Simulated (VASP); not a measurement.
# Li2O (Fm-3m) in VASP: further runs

The runs below take Li2O through single point, with PBE.

Everything below comes from runs of VASP 6.6.1. Logs are shortened: lines on timing, memory, paths and dates and some standing lists are left out, and cuts for length are marked.

**1. The cell of the first run**

It takes space group Fm-3m (No. 225, cubic). The conventional cell has a = 4.741 Å, b = 4.741 Å, c = 4.741 Å, α = 90.00°, β = 90.00°, γ = 90.00°. Li (site symmetry -43m) has 4 O at 2.05 Å and 6 Li at 2.37 Å within 2.7 Å. O (site symmetry m-3m) has 8 Li at 2.05 Å within 2.7 Å.

**2. Single point, PBE (the cell strained)**

Input file INCAR:

```
SYSTEM = Li2O
PREC = Accurate ; ENCUT = 750
EDIFF = 1E-6 ; ISMEAR = 0
SIGMA = 0.05 ; LREAL = .False.
LASPH = .True. ; NELM = 120
ALGO = Normal ; ISIF = 2
LWAVE = .False. ; LCHARG = .False.
GGA = PE ; NBANDS = 13
GGA_COMPAT = .False.
```

Input file KPOINTS:

```
Automatic mesh
0
Gamma
  8 8 8
  0 0 0
```

Input file POSCAR:

```
Li2O
1.0
    0.0000000000      2.3707342425      2.3707342425
    2.3707342425      0.0000000000      2.3707342425
    2.3707342425      2.3707342425      0.0000000000
Li O
2 1
Direct
    0.2500000000      0.2500000000      0.2500000000
    0.7500000000      0.7500000000      0.7500000000
    0.0000000000      0.0000000000      0.0000000000
```

Potentials or basis: VASP PAW PBE potentials, release 64 (Li_sv, O).

The run is started by

```sh
$ cat potpaw_PBE.64/Li_sv/POTCAR potpaw_PBE.64/O/POTCAR > POTCAR
$ mpirun -np 1 vasp_std > vasp.out
```

OUTCAR:

```text
SYSTEM = Li2O
   PREC = Accurate
   ENCUT = 750
   EDIFF = 1E-6
   ISMEAR = 0
   LREAL = .False.
   LASPH = .True.
   NELM = 120
   ISIF = 2
   GGA = PE

 ion  position               nearest neighbor table
   1  0.250  0.250  0.250-   3 2.05   3 2.05   3 2.05   3 2.05   2 2.37   2 2.37   2 2.37   2 2.37
                             2 2.37   2 2.37
   2  0.750  0.750  0.750-   3 2.05   3 2.05   3 2.05   3 2.05   1 2.37   1 2.37   1 2.37   1 2.37
                             1 2.37   1 2.37
   3  0.000  0.000  0.000-   2 2.05   2 2.05   2 2.05   1 2.05   2 2.05   1 2.05   1 2.05   1 2.05

  LATTYP: Found a face centered cubic cell.
 ALAT       =     4.7414684850

  Lattice vectors:

 A1 = (   0.0000000000,   2.3707342425,   2.3707342425)
 A2 = (   2.3707342425,   0.0000000000,   2.3707342425)
 A3 = (   2.3707342425,   2.3707342425,   0.0000000000)

Analysis of symmetry for initial positions (statically):
=====================================================================
 Subroutine PRICEL returns:
 Original cell was already a primitive cell.

 Routine SETGRP: Setting up the symmetry group for a
 face centered cubic supercell.

 Subroutine GETGRP returns: Found 48 space group operations
 (whereof 48 operations were pure point group operations)
 out of a pool of 48 trial point group operations.

The static configuration has the point symmetry O_h .

Analysis of symmetry for dynamics (positions and initial velocities):
=====================================================================
 Subroutine PRICEL returns:
 Original cell was already a primitive cell.

 Routine SETGRP: Setting up the symmetry group for a
 face centered cubic supercell.

 Subroutine GETGRP returns: Found 48 space group operations
 (whereof 48 operations were pure point group operations)
 out of a pool of 48 trial point group operations.

The dynamic configuration has the point symmetry O_h .

 Subroutine INISYM returns: Found 48 space group operations
 (whereof 48 operations are pure point group operations),
 and found     1 'primitive' translations

----------------------------------------------------------------------------------------

                                     Primitive cell

  volume of cell :      26.6489

  direct lattice vectors                    reciprocal lattice vectors
     0.000000000  2.370734243  2.370734243    -0.210905124  0.210905124  0.210905124
     2.370734243  0.000000000  2.370734243     0.210905124 -0.210905124  0.210905124
     2.370734243  2.370734243  0.000000000     0.210905124  0.210905124 -0.210905124

  length of vectors
     3.352724519  3.352724519  3.352724519     0.365298391  0.365298391  0.365298391

  position of ions in fractional coordinates (direct lattice)
[... 93 lines left out ...]
   NUPDOWN=      -1.0000    fix difference up-down
   EMIN   =  10.00;   EMAX   =-10.00  energy-range for DOS
   EFERMI =   0.00;   METHOD = LEGACY
   ISMEAR =     0;   SIGMA  =   0.05  broadening in eV -4-tet -1-fermi 0-gaus
   EFERMI_NEDOS =   21; number of points for ismear=-14 and -15
   IALGO  =     38    algorithm
   IMIX   =      4    mixing-type and parameters
     AMIX     =   0.40;   BMIX     =  1.00
     AMIX_MAG =   1.60;   BMIX_MAG =  1.00
  volume/ion in A,a.u.               =       8.88        59.95
  Fermi-wavevector in a.u.,A,eV,Ry     =   1.254803  2.371235 21.422805  1.574532
  Thomas-Fermi vector in A             =   2.388591
   LORBIT       =      0    0 simple, 1 ext, 2 COOP (PROOUT), +10 PAW based schemes
   GGA     = PE    functional components
   LHFCALC =     F    Hartree Fock is set to
   AEXX    =    0.0000 exact exchange contribution
   IVDW    =     0    specifies the selected vdW correction
   LEPSILON=     F    determine dielectric tensor
   LRPA    =     F    only Hartree local field effects (RPA)
 non-spin polarized calculation
 Gauss-broadening in eV      SIGMA  =   0.05
  energy-cutoff  :      750.00
  volume of cell :       26.65
 maximum number of plane-waves:      1259
 NGX is ok and might be reduce to    30
   NGX = 15   NGY = 15   NGZ = 15

 number of electron      11.9999997 magnetization

 Free energy of the ion-electron system (eV)
  ---------------------------------------------------
  ext. energy  EPLUGINS =         0.00000000
  ---------------------------------------------------
  free energy    TOTEN  =       -14.32439947 eV

  energy without entropy =      -14.32439947  energy(sigma->0) =      -14.32439947

 E-fermi :   1.2752     XC(G=0):  -9.4291

 val. band max:        0.9408843383   @ k =   0.0000   0.0000   0.0000
 cond. band min:       5.6555214063   @ k =   0.0000   0.0000   0.0000
 fundamental gap:      4.7146370680
 Fermi energy:         1.2751626780

 k-point     1 :       0.0000    0.0000    0.0000
  band No.  band energies     occupation
      1     -42.2083      2.00000
      2     -41.9522      2.00000
      3     -14.3815      2.00000
      4       0.9409      2.00000
      5       0.9409      2.00000
      6       0.9409      2.00000
      7       5.6555      0.00000
      8      12.4282      0.00000
      9      12.4282      0.00000
     10      12.4282      0.00000
     11      19.1276      0.00000
     12      19.1276      0.00000
     13      19.1276      0.00000
[... 354 lines left out ...]
  band No.  band energies     occupation
      1     -42.0696      2.00000
      2     -42.0693      2.00000
      3     -14.1392      2.00000
      4      -1.3443      2.00000
      5       0.0044      2.00000
      6       0.2055      2.00000
      7       8.5478      0.00000
      8      10.5095      0.00000
      9      13.3809      0.00000
     10      13.6221      0.00000
     11      17.6012      0.00000
     12      18.0012      0.00000
     13      22.7727      0.00000

 [... further k-points ...]
[... 5 lines left out ...]
  --------------------------------------------------------------------------------------
  -------------------------------------------------------------------------------------
  Total       -0.9097995     -0.9097995     -0.9097995      0.0000000      0.0000000     -0.0000000
  in kB      -54.6987853    -54.6987853    -54.6987853      0.0000000      0.0000000     -0.0000000
  external PRESSURE =     -54.6987853 kB  Pullay stress =       0.0000000 kB

 VOLUME and BASIS-vectors are now :
 -----------------------------------------------------------------------------
  energy-cutoff  :      750.00
  volume of cell :       26.65
      direct lattice vectors                 reciprocal lattice vectors
     0.000000000  2.370734243  2.370734243    -0.210905124  0.210905124  0.210905124
     2.370734243  0.000000000  2.370734243     0.210905124 -0.210905124  0.210905124
     2.370734243  2.370734243  0.000000000     0.210905124  0.210905124 -0.210905124

 POSITION                                       TOTAL-FORCE (eV/Angst)
 -----------------------------------------------------------------------------------
      1.18537      1.18537      1.18537         0.000000      0.000000      0.000000
      3.55610      3.55610      3.55610        -0.000000     -0.000000     -0.000000
      0.00000      0.00000      0.00000         0.000000      0.000000      0.000000
 -----------------------------------------------------------------------------------
    total drift:                                0.000000     -0.000000      0.000000

  FREE ENERGIE OF THE ION-ELECTRON SYSTEM (eV)
  ---------------------------------------------------
  free  energy   TOTEN  =       -14.3243994710 eV

  energy  without entropy=      -14.3243994710  energy(sigma->0) =      -14.32439947
```

Wall time 8.4 s (1 thread of Intel Xeon 6975P-C (Granite Rapids), shared host); peak memory 0.16 GiB.

What came out:

```yaml
Free_energy: -14.3244 eV
Pressure: -5.5 GPa
Band_gap_on_the_k_mesh: 4.71 eV
```

Caveat: the cell differs from its parent crystal (the cell strained); the cell stands under tension. A k mesh can miss the band edges.

**3. Single point, PBE (the cell strained)**

Input file INCAR:

```
PREC = Accurate
ENCUT = 750
EDIFF = 1E-6
ISMEAR = 0
SIGMA = 0.05
LREAL = F
LASPH = T
NELM = 120
ALGO = Normal
ISIF = 2
LWAVE = F
LCHARG = F
GGA = PE
NBANDS = 13
GGA_COMPAT = F
```

Input file KPOINTS:

```
Automatic mesh
0
Gamma
  8 8 8
```

Input file POSCAR:

```
Li2O
1.0
    0.0000000000      2.3321086212      2.3321086212
    2.3321086212      0.0000000000      2.3321086212
    2.3321086212      2.3321086212      0.0000000000
Li O
2 1
Direct
    0.2500000000      0.2500000000      0.2500000000
    0.7500000000      0.7500000000      0.7500000000
    0.0000000000      0.0000000000      0.0000000000
```

Potentials or basis: VASP PAW PBE potentials, release 64 (Li_sv, O).

The run is started by

```sh
$ cat potpaw_PBE.64/Li_sv/POTCAR potpaw_PBE.64/O/POTCAR > POTCAR
$ mpirun -np 1 vasp_std > vasp.out
```

Run time: 8.2 s. Hardware: 1 thread of Intel Xeon 6975P-C (Granite Rapids), shared host; peak memory 0.16 GiB.

Results (log left out):

- Free energy: -14.3527 eV
- Pressure: -2.2 GPa
- Band gap on the k mesh: 4.92 eV (least direct gap 5.06 eV)

Levels at points of the mesh, in eV from the valence-band top:
```
           k point  band 4  band 5  band 6  band 7  band 8  band 9
(0.00, 0.00, 0.00)    0.00    0.00    0.00    5.06   11.77   11.77
(0.50, 0.00, 0.00)   -2.70   -0.43   -0.43    9.02    9.53   11.90
(0.50, 0.50, 0.00)   -1.58   -1.33   -1.33    4.92   13.27   13.27
```

Caveat: the cell differs from its parent crystal (the cell strained). A k mesh can miss the band edges.
